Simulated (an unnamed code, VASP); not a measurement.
ZnSe: VASP beside the unnamed code

The input INCAR:

```
  PREC = Accurate
  ENCUT = 520
  EDIFF = 1E-6
  ISMEAR = 0
  SIGMA = 0.05
  LREAL = F
  LASPH = T
  NELM = 100
  ALGO = Normal
  ISIF = 2
  LWAVE = F
  LCHARG = T
  LELF = T
  LVHAR = T
  NBANDS = 16
```

File KPOINTS:

```
regular mesh
0
Gamma
  10 10 10
```

File POSCAR:

```
ZnSe
1.0
    0.0000000000      2.8559330592      2.8559330592
    2.8559330592      0.0000000000      2.8559330592
    2.8559330592      2.8559330592      0.0000000000
Zn Se
1 1
Direct
    0.0000000000      0.0000000000      0.0000000000
    0.7500000000      0.7500000000      0.7500000000
```

Input for the unnamed code:

```yaml
crystal:
  lattice:
    - [0.0, 2.8559330592, 2.8559330592]
    - [2.8559330592, 0.0, 2.8559330592]
    - [2.8559330592, 2.8559330592, 0.0]
  atoms:
    - { symbol: Zn, position: [0.0, 0.0, 0.0] }
    - { symbol: Se, position: [0.75, 0.75, 0.75] }
basis:
  ecutwfc: 520.0
kpoints:
  mp_grid: { grid: [10, 10, 10] }
hamiltonian:
  xc: lda
  pseudopotentials: { kind: paw, paw: { folder: soft_1 } }
scf:
  occupations: { method: gaussian, width: 0.05 }
output:
  forces: true
  stress: true
  eigenvalues: true
```

Alike in both runs: task single point; functional LDA; k mesh 10 × 10 × 10; occupations gaussian, width 0.05 eV; no spin polarisation.

|  | VASP | unnamed code |
| --- | --- | --- |
| version | VASP 6.6.1 | unnamed code |
| potentials or method | VASP PAW LDA potentials, release 64 (Zn, Se), cutoff 520 eV | scalar-relativistic, plane waves, PAW |
| valence electrons in the cell | 18 | 28 |

|  | VASP | unnamed code | unnamed code less VASP |
| --- | --- | --- | --- |
| gap on the k mesh at the Fermi level (eV) | 0.98 | 0.94 | -0.038 |
| least direct gap on the mesh (eV) | 0.98 | 0.94 | -0.038 |
| pressure (GPa) | -4.4 | -4.6 | -0.28 |

LDA's correlation is that of Perdew and Zunger in VASP and of Perdew and Wang (1992) in the unnamed code. VASP's potentials hold 18 valence electrons a cell and the unnamed code's 28, so a difference there can come from the potentials and not from the codes.

Run times:

|  | VASP | unnamed code |
| --- | --- | --- |
| wall time | not given | 3.5 s |
| run on | 1 core | 1 thread |
| processor | Intel Xeon 6975P-C (Granite Rapids) | Intel Xeon 6975P-C (Granite Rapids) |
| launch command | `mpirun -np 1 vasp_std > vasp.out` | `dft run input.yaml --threads 1 --pin off --max-ram 2048MiB --backend cpu --events-out ev --progress --plain --runs-dir out` |

Each run was timed once on a shared host, so it is rough. A run may also have computed things that aren't shown. The unnamed code was a development build.
